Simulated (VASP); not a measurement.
A run of VASP 6.6.1 is set up as follows.

File INCAR:

```
PREC = Accurate
ENCUT = 1000
EDIFF = 1E-8
ISMEAR = -1
SIGMA = 0.03
LREAL = False
LASPH = True
NELM = 120
ALGO = Normal
ISIF = 2
LWAVE = False
LCHARG = False
LEFG = True
NBANDS = 11
GGA_COMPAT = False
```

KPOINTS

```
Automatic mesh
0
Gamma
  16 16 16
```

Contents of POSCAR:

```
C
1.0
    0.0356680000      1.8012340000      1.8012340000
    1.8012340000      0.0356680000      1.8012340000
    1.8012340000      1.8012340000      0.0356680000
C
2
Direct
    0.5000000000      0.5000000000      0.5000000000
    0.7500000000      0.7500000000      0.7500000000
```

Potentials or basis: VASP PAW LDA potentials, release 64 (C_h).

The run is started by

```bash
$ cat potpaw_LDA.64/C_h/POTCAR > POTCAR
$ mpirun -np 1 vasp_std > vasp.out
```

(1) Estimate the largest force.

(2) Predict the band gap on the k mesh.

(3) Predict the pressure.

Results:

(1) 0.040 eV/Å.

(2) 4.05 eV (least direct gap 4.88 eV).

(3) -11.5 GPa.

Caveat: the cell differs from its parent crystal (equal xy, yz and zx shear strains of +2 %); the cell stands under tension; without QUAD_EFG the Cq values of the log hold for a quadrupole moment of 1 mb, not for the nuclei.

Time and hardware: the VASP run behind this (2 atoms in its input) needed 2.1 min of wall time on one MPI rank of AMD EPYC 7R13 (Zen 3). The host was shared with other jobs, which can slow a run.
